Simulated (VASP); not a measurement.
# Na4IN (F-43m) in VASP: a series of runs, part 2 of 2

VASP 6.6.1.

**6. Single point, PBE**

This run uses another cell than the first one, of 24.56 Å³/atom.

Input file INCAR:

```
PREC = Accurate
ENCUT = 600
EDIFF = 1E-6
ISMEAR = 0
SIGMA = 0.15
LREAL = F
LASPH = T
NELM = 120
ALGO = Normal
ISIF = 2
LWAVE = F
LCHARG = F
GGA = PE
NBANDS = 29
GGA_COMPAT = F
```

Input file KPOINTS:

```
regular mesh
0
Gamma
  3 3 3
```

Input file POSCAR:

```
Na4IN
1.0
    0.0000000000      4.1922448146      4.1922448146
    4.1922448146      0.0000000000      4.1922448146
    4.1922448146      4.1922448146      0.0000000000
Na I N
4 1 1
Direct
    0.3736938012      0.3736938012      0.8789185965
    0.3736938012      0.8789185965      0.3736938012
    0.3736938012      0.3736938012      0.3736938012
    0.8789185965      0.3736938012      0.3736938012
    0.7500000000      0.7500000000      0.7500000000
    0.0000000000      0.0000000000      0.0000000000
```

Potentials or basis: VASP PAW PBE potentials, release 64 (Na_pv, I, N).

On the command line:

```sh
cat potpaw_PBE.64/Na_pv/POTCAR potpaw_PBE.64/I/POTCAR potpaw_PBE.64/N/POTCAR > POTCAR
mpirun -np 1 vasp_std > vasp.out
```

OUTCAR:

```text
PREC = Accurate
   ENCUT = 600
   EDIFF = 1E-6
   ISMEAR = 0
   LREAL = F
   LASPH = T
   NELM = 120
   ISIF = 2
   GGA = PE

 ion  position               nearest neighbor table
   1  0.374  0.374  0.879-
   2  0.374  0.879  0.374-
   3  0.374  0.374  0.374-
   4  0.879  0.374  0.374-
   5  0.750  0.750  0.750-
   6  0.000  0.000  0.000-

  LATTYP: Found a face centered cubic cell.
 ALAT       =     8.3844896292

  Lattice vectors:

 A1 = (   0.0000000000,   4.1922448146,   4.1922448146)
 A2 = (   4.1922448146,   0.0000000000,   4.1922448146)
 A3 = (   4.1922448146,   4.1922448146,   0.0000000000)

Analysis of symmetry for initial positions (statically):
=====================================================================
 Subroutine PRICEL returns:
 Original cell was already a primitive cell.

 Routine SETGRP: Setting up the symmetry group for a
 face centered cubic supercell.

 Subroutine GETGRP returns: Found 24 space group operations
[... 149 lines left out ...]

  energy without entropy =      -11.23197049  energy(sigma->0) =      -11.25107086

 E-fermi :   2.4319     XC(G=0):  -8.0422

 val. band max:        2.2955541778   @ k =   0.3333   0.3333   0.0000
 cond. band min:       2.5700517267   @ k =   0.3333   0.0000   0.0000
 fundamental gap:      0.2744975489
 Fermi energy:         2.4318506642

 k-point     1 :       0.0000    0.0000    0.0000
  band No.  band energies     occupation
      1     -23.3314      2.00000
      2     -23.1359      2.00000
      3     -23.1359      2.00000
      4     -23.1359      2.00000
      5     -23.0364      2.00000
      6     -23.0364      2.00000
[... 117 lines left out ...]
     28       7.9908      0.00000
     29       8.9100      0.00000

------------------------ aborting loop because EDIFF is reached ----------------------------------------

  FORCE on cell =-STRESS in cart. coord.  units (eV):
  Direction    XX          YY          ZZ          XY          YZ          ZX
  --------------------------------------------------------------------------------------
  -------------------------------------------------------------------------------------
  Total        0.3550076      0.3550076      0.3550076      0.0000000      0.0000000     -0.0000000
  in kB        3.8599203      3.8599203      3.8599203      0.0000000      0.0000000     -0.0000000
  external PRESSURE =       3.8599203 kB  Pullay stress =       0.0000000 kB

 VOLUME and BASIS-vectors are now :
 -----------------------------------------------------------------------------
  energy-cutoff  :      600.00
  volume of cell :      147.36
      direct lattice vectors                 reciprocal lattice vectors
     0.000000000  4.192244815  4.192244815    -0.119267844  0.119267844  0.119267844
     4.192244815  0.000000000  4.192244815     0.119267844 -0.119267844  0.119267844
     4.192244815  4.192244815  0.000000000     0.119267844  0.119267844 -0.119267844

 POSITION                                       TOTAL-FORCE (eV/Angst)
 -----------------------------------------------------------------------------------
      5.25126      5.25126      3.13323         0.044213      0.044213     -0.044213
      5.25126      3.13323      5.25126         0.044213     -0.044213      0.044213
      3.13323      3.13323      3.13323        -0.044213     -0.044213     -0.044213
      3.13323      5.25126      5.25126        -0.044213      0.044213      0.044213
      6.28837      6.28837      6.28837        -0.000000      0.000000     -0.000000
      0.00000      0.00000      0.00000        -0.000000      0.000000     -0.000000
 -----------------------------------------------------------------------------------
    total drift:                               -0.000000     -0.000000     -0.000001

  FREE ENERGIE OF THE ION-ELECTRON SYSTEM (eV)
  ---------------------------------------------------
  free  energy   TOTEN  =       -11.2701712186 eV

  energy  without entropy=      -11.2319704935  energy(sigma->0) =      -11.25107086
```

stdout:

```text
POSCAR found type information on POSCAR NaI N
 POSCAR found :  3 types and       6 ions
 scaLAPACK will be used
 LDA part: xc-table for (Slater+PW92), standard interpolation
 POSCAR, INCAR and KPOINTS ok, starting setup
 FFT: planning ... GRIDC
 FFT: planning ... GRID_SOFT
 FFT: planning ... GRID
 WAVECAR not read
 entering main loop
```

Wall time 19 s (1 thread of Intel Xeon 6975P-C (Granite Rapids), shared host); peak memory 0.31 GiB.

What came out:

| Quantity | Value |
| --- | --- |
| Free energy | -11.2702 eV |
| Pressure | 0.4 GPa |
| Largest force | 0.077 eV/Å |
| Band gap on the k mesh | zero (bands 20 and 21 overlap by 0.32 eV) |

Forces on the atoms (eV/Å):
```
Na   0.044  0.044 -0.044
Na   0.044 -0.044  0.044
Na  -0.044 -0.044 -0.044
Na  -0.044  0.044  0.044
I    0.000  0.000  0.000
N    0.000  0.000  0.000
```

Caveat: the k points lie up to 0.43 Å⁻¹ apart; spin-orbit coupling is left out, which moves the levels of the heavy elements.

**7. Overview**

```tsv
cell	gap on the mesh (eV)	pressure (GPa)	largest force (eV/Å)
a = 5.953 Å, angles 60.0°, 6 atoms	none	0.2	0.07
a = 5.930 Å, angles 60.0°, 6 atoms	none	0.4	0.01
a = 5.946 Å, angles 60.0°, 6 atoms	none	0.3	0.13
a = 5.933 Å, angles 60.0°, 6 atoms	none	0.4	0.02
a = 5.929 Å, angles 60.0°, 6 atoms	none	0.4	0.08
```

Alike in all rows: task single point; level PBE; potentials or basis VASP PAW PBE potentials, release 64 (Na_pv, I, N); no spin polarisation; k mesh 3 × 3 × 3; cutoff (eV) 600; smearing gaussian 0.15 eV.

Caveats: all runs use coarse meshes; spin-orbit coupling is left out, which moves the levels of the heavy elements.

Absolute energies hang on the potentials; compare differences alone.
